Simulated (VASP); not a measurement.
## BP: single point with PBE+D3(BJ)

The system is BP, a slab with vacuum.

```
B P
1.0
     3.24847    0.00000    0.00000
    -1.62423    2.81325    0.00000
     0.00000    0.00000   22.80000
B P
1 1
Direct
  0.33333 0.66667 0.33156
  0.66667 0.33333 0.33189
```

- Program: VASP 6.6.1
- Task: single point
- Functional: PBE
- Dispersion: D3(BJ)
- Potentials or basis: VASP PAW PBE potentials, release 64 (B, P)
- Cutoff: 420 eV
- k mesh: 12 × 12 × 1
- Occupations: gaussian, width 0.04 eV
- Spin: no spin polarisation

The largest force is 0.020 eV/Å, the band gap on the k mesh is 0.94 eV and the dispersion energy per atom is -0.125 eV.

Forces in eV/Å, atoms in the order of the input:
```
B    0.000  0.000  0.020
P    0.000  0.000 -0.020
```

Levels at points of the mesh, in eV from the valence-band top:
| k point | band 1 | band 2 | band 3 | band 4 | band 5 | band 6 | band 7 | band 8 |
| --- | --- | --- | --- | --- | --- | --- | --- | --- |
| (0.00, 0.00, 0.00) | -13.49 | -3.99 | -1.65 | -1.65 | 3.84 | 4.58 | 4.58 | 4.96 |
| (0.50, 0.00, 0.00) | -10.80 | -8.18 | -3.58 | -1.00 | 1.51 | 2.75 | 7.83 | 8.76 |

Run time: 23 s on 1 thread of Intel(R) Xeon(R) 6975P-C (Granite Rapids) (shared host), peak memory 0.28 GiB.
